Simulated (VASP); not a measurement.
# Ti2BiO3 (P-3m1) in VASP: notebook, part 2 of 2

VASP 6.6.1. The steps go on from the part before.

**3. Single point, PBE**

This run uses another cell than the first one, of 17.06 Å³/atom.

INCAR reads:

```
SYSTEM = Ti2BiO3
PREC = Accurate
ENCUT = 520
EDIFF = 1E-7
ISMEAR = 0
SIGMA = 0.1
LREAL = .FALSE.
LASPH = .TRUE.
NELM = 60
ALGO = Normal
ISIF = 2
LWAVE = .FALSE.
LCHARG = .FALSE.
GGA = PE
NBANDS = 38
```

KPOINTS reads:

```
Automatic mesh
0
G
  12 12 4
  0 0 0
```

POSCAR reads:

```
Ti2BiO3
1.0
    3.1142772537      0.0000000000      0.0000000000
   -1.5571386269      2.6970432161      0.0000000000
    0.0000000000      0.0000000000     12.1836279452
Ti Bi O
2 1 3
Direct
    0.6666666667      0.3333333333      0.1035332638
    0.3333333333      0.6666666667      0.8964667362
    0.0000000000      0.0000000000      0.5000000000
    0.0000000000      0.0000000000      0.0000000000
    0.6666666667      0.3333333333      0.8273846467
    0.3333333333      0.6666666667      0.1726153533
```

Potentials or basis: VASP PAW PBE potentials, release 64 (Ti_sv, Bi_d, O).

Run with:

```
cat potpaw_PBE.64/Ti_sv/POTCAR potpaw_PBE.64/Bi_d/POTCAR potpaw_PBE.64/O/POTCAR > POTCAR
mpirun -np 1 vasp_std > vasp.out
```

It took 7.8 min on 1 thread of Intel Xeon 8259CL, shared host; peak memory 0.39 GiB.

The run converged. Its results:

* Free energy: -47.2944 eV
* Pressure: 0.3 GPa
* Largest force: 0.048 eV/Å
* Band gap on the k mesh: zero (an odd number of electrons rules out a gap without spin polarisation)

Forces on the atoms (eV/Å):
```
Ti   0.000  0.000 -0.018
Ti   0.000  0.000  0.018
Bi   0.000  0.000  0.000
O    0.000  0.000  0.000
O    0.000  0.000 -0.048
O    0.000  0.000  0.048
```

Stress tensor (GPa, compression positive):
```
0.37 0.00 0.00
0.00 0.37 0.00
0.00 0.00 0.12
```

Levels at points of the mesh, in eV from the Fermi level:
| k point | band 26 | band 27 | band 28 | band 29 | band 30 | band 31 | band 32 | band 33 |
| --- | --- | --- | --- | --- | --- | --- | --- | --- |
| (0.00, 0.00, 0.00) | -4.18 | -3.17 | -0.25 | -0.25 | 0.11 | 0.74 | 0.74 | 1.85 |
| (0.50, 0.00, 0.00) | -4.76 | -4.18 | -0.31 | 0.49 | 0.78 | 0.99 | 1.16 | 1.20 |
| (0.00, 0.00, 0.50) | -4.18 | -3.27 | -0.25 | -0.25 | 0.11 | 0.74 | 0.74 | 1.83 |
| (0.50, 0.00, 0.50) | -4.75 | -4.19 | -0.33 | 0.57 | 0.73 | 0.99 | 1.14 | 1.21 |

Caveat: spin-orbit coupling is left out, which moves the levels of the heavy elements; an odd number of electrons without spin polarisation forces a metal; a magnetic or distorted state may lie lower; semilocal functionals often make such compounds metallic where correlation or magnetic order opens a gap, which also shifts bond lengths.

**4. Single point, PBE (18.02 Å³/atom)**

This run uses another cell than the first one, of 18.02 Å³/atom.

INCAR reads:

```
PREC = Accurate ; ENCUT = 520
EDIFF = 1E-6 ; ISMEAR = 0
SIGMA = 0.1 ; LREAL = False
LASPH = True ; NELM = 80
ALGO = Normal ; ISIF = 2
LWAVE = False ; LCHARG = True
GGA = PE ; LELF = True
LVHAR = True ; NBANDS = 38
```

KPOINTS reads:

```
regular mesh
0
Gamma
  12 12 4
```

POSCAR reads:

```
Ti2BiO3
1.0
    3.1167477305      0.0000000000      0.0000000000
   -1.5583738653      2.6991827118      0.0000000000
    0.0000000000      0.0000000000     12.8505138116
Ti Bi O
2 1 3
Direct
    0.6666666667      0.3333333333      0.0982311027
    0.3333333333      0.6666666667      0.9017688973
    0.0000000000      0.0000000000      0.5000000000
    0.0000000000      0.0000000000      0.0000000000
    0.6666666667      0.3333333333      0.8365390586
    0.3333333333      0.6666666667      0.1634609414
```

Potentials or basis: VASP PAW PBE potentials, release 64 (Ti_sv, Bi_d, O).

Run with:

```
cat potpaw_PBE.64/Ti_sv/POTCAR potpaw_PBE.64/Bi_d/POTCAR potpaw_PBE.64/O/POTCAR > POTCAR
mpirun -np 1 vasp_std > vasp.out
```

OUTCAR:

```text
PREC = Accurate
   ENCUT = 520
   EDIFF = 1E-6
   ISMEAR = 0
   LREAL = False
   LASPH = True
   NELM = 80
   ISIF = 2
   GGA = PE

 ion  position               nearest neighbor table
   1  0.667  0.333  0.098-   6 1.99   6 1.99   6 1.99   4 2.20   4 2.20   4 2.20
   2  0.333  0.667  0.902-   5 1.99   5 1.99   5 1.99   4 2.20   4 2.20   4 2.20
   3  0.000  0.000  0.500-
   4  0.000  0.000  0.000-   1 2.20   2 2.20   1 2.20   2 2.20   1 2.20   2 2.20
   5  0.667  0.333  0.837-   2 1.99   2 1.99   2 1.99
[... 1192 lines left out ...]
  -------------------------------------------------------------------------------------
  Total        0.1188653      0.1188653     -0.0056224     -0.0000000      0.0000000     -0.0000000
  in kB        1.7616154      1.7616154     -0.0833254     -0.0000000      0.0000000     -0.0000000
  external PRESSURE =       1.1466351 kB  Pullay stress =       0.0000000 kB

 VOLUME and BASIS-vectors are now :
 -----------------------------------------------------------------------------
  energy-cutoff  :      520.00
  volume of cell :      108.11
      direct lattice vectors                 reciprocal lattice vectors
     3.116747731  0.000000000  0.000000000     0.320847270  0.185241258  0.000000000
    -1.558373865  2.699182712  0.000000000     0.000000000  0.370482515  0.000000000
     0.000000000  0.000000000 12.850513812     0.000000000  0.000000000  0.077817900

 POSITION                                       TOTAL-FORCE (eV/Angst)
 -----------------------------------------------------------------------------------
      1.55837      0.89973      1.26232        -0.000000      0.000000     -0.016156
     -0.00000      1.79946     11.58819         0.000000     -0.000000      0.016156
      0.00000      0.00000      6.42526        -0.000000      0.000000      0.000000
      0.00000      0.00000      0.00000        -0.000000      0.000000      0.000000
      1.55837      0.89973     10.74996         0.000000      0.000000     -0.047539
     -0.00000      1.79946      2.10056        -0.000000      0.000000      0.047539
 -----------------------------------------------------------------------------------
    total drift:                                0.000000     -0.000000      0.000000

  FREE ENERGIE OF THE ION-ELECTRON SYSTEM (eV)
  ---------------------------------------------------
  free  energy   TOTEN  =       -47.2925661683 eV

  energy  without entropy=      -47.2756721088  energy(sigma->0) =      -47.28411914
```

OSZICAR:

```text
N       E                     dE             d eps       ncg     rms          rms(c)
DAV:   1     0.790391287107E+03    0.79039E+03   -0.28558E+04  5244   0.172E+03
DAV:   2     0.729395713091E+02   -0.71745E+03   -0.68872E+03  5490   0.531E+02
DAV:   3    -0.482665322810E+02   -0.12121E+03   -0.11839E+03  7344   0.206E+02
DAV:   4    -0.578237352618E+02   -0.95572E+01   -0.94944E+01  7984   0.562E+01
DAV:   5    -0.585052878416E+02   -0.68155E+00   -0.67992E+00  7918   0.106E+01    0.247E+01
DAV:   6    -0.492423347176E+02    0.92630E+01   -0.78192E+01  7680   0.570E+01    0.123E+01
DAV:   7    -0.491274883695E+02    0.11485E+00   -0.29635E+01  7238   0.288E+01    0.103E+01
DAV:   8    -0.474273268092E+02    0.17002E+01   -0.11355E+01  6726   0.871E+00    0.529E+00
DAV:   9    -0.474237255606E+02    0.36012E-02   -0.19159E+00  7584   0.936E+00    0.316E+00
DAV:  10    -0.473105284754E+02    0.11320E+00   -0.35591E-01  7794   0.368E+00    0.145E+00
DAV:  11    -0.472926998073E+02    0.17829E-01   -0.15501E-01  7234   0.281E+00    0.436E-01
DAV:  12    -0.472924411729E+02    0.25863E-03   -0.16708E-02  7136   0.799E-01    0.672E-02
DAV:  13    -0.472924644391E+02   -0.23266E-04   -0.10827E-03  6802   0.238E-01    0.339E-02
DAV:  14    -0.472925566973E+02   -0.92258E-04   -0.20194E-04  7510   0.959E-02    0.321E-02
DAV:  15    -0.472925630815E+02   -0.63842E-05   -0.41851E-05  6734   0.473E-02    0.657E-03
DAV:  16    -0.472925657108E+02   -0.26293E-05   -0.58139E-06  5952   0.143E-02    0.327E-03
DAV:  17    -0.472925661683E+02   -0.45744E-06   -0.16773E-06  4398   0.987E-03
   1 F= -.47292566E+02 E0= -.47284119E+02  d E =-.168941E-01
```

stdout:

```text
POSCAR found type information on POSCAR TiBiO
 POSCAR found :  3 types and       6 ions
 scaLAPACK will be used
 LDA part: xc-table for (Slater+PW92), standard interpolation
 POSCAR, INCAR and KPOINTS ok, starting setup
 FFT: planning ... GRIDC
 FFT: planning ... GRID_SOFT
 FFT: planning ... GRID
 WAVECAR not read
 entering main loop
```

Wall time 7.5 min (1 thread of Intel Xeon 8259CL, shared host); peak memory 0.4 GiB.

Results:

| Quantity | Value |
| --- | --- |
| Free energy | -47.2926 eV |
| Pressure | 0.1 GPa |
| Largest force | 0.048 eV/Å |
| Band gap on the k mesh | zero (an odd number of electrons rules out a gap without spin polarisation) |

Forces in eV/Å, atoms in the order of the input:
```
Ti   0.000  0.000 -0.016
Ti   0.000  0.000  0.016
Bi   0.000  0.000  0.000
O    0.000  0.000  0.000
O    0.000  0.000 -0.048
O    0.000  0.000  0.048
```

Levels at points of the mesh, in eV from the Fermi level:
```tsv
k point	band 26	band 27	band 28	band 29	band 30	band 31
(0.00, 0.00, 0.00)	-4.18	-3.28	-0.24	-0.24	0.11	0.74
(0.50, 0.00, 0.00)	-4.74	-4.16	-0.28	0.51	0.75	0.99
(0.00, 0.00, 0.50)	-4.16	-3.33	-0.24	-0.24	0.11	0.74
(0.50, 0.00, 0.50)	-4.74	-4.16	-0.29	0.55	0.73	0.99
```

Caveat: spin-orbit coupling is left out, which moves the levels of the heavy elements; an odd number of electrons without spin polarisation forces a metal; a magnetic or distorted state may lie lower; semilocal functionals often make such compounds metallic where correlation or magnetic order opens a gap, which also shifts bond lengths.

**5. The runs side by side**

```tsv
cell	gap on the mesh (eV)	pressure (GPa)	largest force (eV/Å)
a = 3.114, b = 3.114, c = 12.141 Å, angles 90.0, 90.0, 120.0°, 6 atoms, atomic positions A	none	0.3	0.05
a = 3.114, b = 3.114, c = 12.184 Å, angles 90.0, 90.0, 120.0°, 6 atoms, atomic positions B	none	0.3	0.05
a = 3.117, b = 3.117, c = 12.851 Å, angles 90.0, 90.0, 120.0°, 6 atoms, atomic positions C	none	0.1	0.05
```

Alike in all rows: task single point; level PBE; potentials or basis VASP PAW PBE potentials, release 64 (Ti_sv, Bi_d, O); no spin polarisation; k mesh 12 × 12 × 4; cutoff (eV) 520; smearing gaussian 0.1 eV.

Caveats: spin-orbit coupling is left out, which moves the levels of the heavy elements; an odd number of electrons without spin polarisation forces a metal; a magnetic or distorted state may lie lower; semilocal functionals often make such compounds metallic where correlation or magnetic order opens a gap, which also shifts bond lengths.

Total energies depend on the potentials used, so only differences within one code and one set of settings carry meaning.
